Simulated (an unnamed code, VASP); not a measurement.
# Na in VASP and in the unnamed code

INCAR

```
PREC = Accurate
ENCUT = 520
EDIFF = 1E-6
ISMEAR = -1
SIGMA = 0.05
LREAL = False
LASPH = True
NELM = 100
ALGO = Normal
ISIF = 2
LWAVE = False
LCHARG = False
GGA = PE
NBANDS = 14
```

Contents of KPOINTS:

```
regular mesh
0
Gamma
  13 13 7
```

File POSCAR:

```
Na
1.0
    3.7919487511      0.0000000000      0.0000000000
   -1.8959743756      3.2839239483      0.0000000000
    0.0000000000      0.0000000000      6.1947561546
Na
2
Direct
    0.3333333333      0.6666666667      0.2500000000
    0.6666666667      0.3333333333      0.7500000000
```

Input for the unnamed code:

```yaml
crystal:
  lattice:
    - [3.7919487511, 0.0, 0.0]
    - [-1.8959743756, 3.2839239483, 0.0]
    - [0.0, 0.0, 6.1947561546]
  atoms:
    - { symbol: Na, position: [0.3333333333, 0.6666666667, 0.25] }
    - { symbol: Na, position: [0.6666666667, 0.3333333333, 0.75] }
kpoints:
  mp_grid: { grid: [13, 13, 7] }
  band_path:
    path:
      - [0.0, 0.0, 0.0]
      - [0.5, 0.0, 0.0]
      - [0.3333333333, 0.3333333333, 0.0]
      - [0.0, 0.0, 0.0]
      - [0.0, 0.0, 0.5]
      - [0.5, 0.0, 0.5]
      - [0.3333333333, 0.3333333333, 0.5]
      - [0.0, 0.0, 0.5]
      - [0.5, 0.0, 0.5]
    npoints: 5
scf:
  occupations: { method: fermi_dirac, width: 0.05 }
hamiltonian:
  xc: pbe
  pseudopotentials: { kind: all_electron, lapw: { basis_error: 0.00025 } }
output:
  forces: true
  stress: true
  eigenvalues: true
```

Change from the starting cell: volume scaled by 1.02.

Alike in both runs: task single point; functional PBE; k mesh 13 × 13 × 7; occupations fermi-dirac, width 0.05 eV; no spin polarisation.

|  | VASP | unnamed code |
| --- | --- | --- |
| version | VASP 6.6.1 | unnamed code |
| potentials or method | VASP PAW PBE potentials, release 64 (Na_pv), cutoff 520 eV | all-electron LAPW, scalar-relativistic |

|  | VASP | unnamed code | unnamed code less VASP |
| --- | --- | --- | --- |
| pressure (GPa) | -0.3 | -0.3 | +0.01 |
| traceless stress, the component that is largest in VASP (GPa) | 0.08 | 0.08 | 0.000 |

The unnamed code ran all-electron here, and VASP with PAW potentials.

Time and hardware:

- unnamed code: 4 s of wall time on 1 thread of an Intel Xeon 6975P-C (Granite Rapids), started by `dft run input.yaml --threads 1 --pin off --max-ram 3072MiB --backend cpu --events-out ev --progress --plain --runs-dir out`.

Each time is that of a single run on a host shared with other jobs, which can slow it. A time includes anything else that the run computed. The unnamed code was a development build.
